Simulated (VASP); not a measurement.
Here is a VASP 6.6.1 calculation.

Contents of INCAR:

```
SYSTEM = YAlC4N4
PREC = Accurate
ENCUT = 1330
EDIFF = 1E-6
ISMEAR = 0
SIGMA = 0.1
LREAL = .False.
LASPH = .True.
NELM = 120
ALGO = Normal
ISIF = 2
LWAVE = .False.
LCHARG = .False.
GGA = PE
NBANDS = 36
GGA_COMPAT = .False.
```

File KPOINTS:

```
regular mesh
0
Gamma
  4 4 4
  0 0 0
```

Contents of POSCAR:

```
YAlC4N4
1.0
    6.0679513300      0.0000000000      0.0000000000
    0.0000000000      6.0679513300      0.0000000000
    0.0000000000      0.0000000000      6.0679513300
Y Al C N
1 1 4 4
Direct
    0.5000000000      0.5000000000      0.5000000000
    0.0000000000      0.0000000000      0.0000000000
    0.1784015200      0.1784015200      0.1784015200
    0.1784015200      0.8215984800      0.8215984800
    0.8215984800      0.1784015200      0.8215984800
    0.8215984800      0.8215984800      0.1784015200
    0.2897240700      0.2897240700      0.2897240700
    0.2897240700      0.7102759300      0.7102759300
    0.7102759300      0.2897240700      0.7102759300
    0.7102759300      0.7102759300      0.2897240700
```

Potentials or basis: VASP PAW PBE potentials, release 64 (Y_sv, Al, C_h, N_h).

Launch:

```bash
$ cat potpaw_PBE.64/Y_sv/POTCAR potpaw_PBE.64/Al/POTCAR potpaw_PBE.64/C_h/POTCAR potpaw_PBE.64/N_h/POTCAR > POTCAR
$ mpirun -np 1 vasp_std > vasp.out
```

**Question.** Predict the largest force.

**Answer.** 1.101 eV/Å.

**Question.** What does it give for the pressure?

**Answer.** 5.9 GPa.

**Question.** What does it give for the band gap on the k mesh?

**Answer.** Zero (bands 25 and 26 overlap by 0.15 eV).

Forces on the atoms (eV/Å):
```
Y    0.000  0.000  0.000
Al   0.000  0.000  0.000
C   -0.070 -0.070 -0.070
C   -0.070  0.070  0.070
C    0.070 -0.070  0.070
C    0.070  0.070 -0.070
N    0.636  0.636  0.636
N    0.636 -0.636 -0.636
N   -0.636  0.636 -0.636
N   -0.636 -0.636  0.636
```

Caveat: the cell stands under pressure; forces of over 1 eV/Å act on the atoms, so gaps and moduli don't describe the material at rest.

Run time: the PBE single point behind this (10 atoms in its input) needed 5.7 min (wall time) on one MPI rank of AMD EPYC 7R13 (Zen 3). The host was shared, so the time is rough.
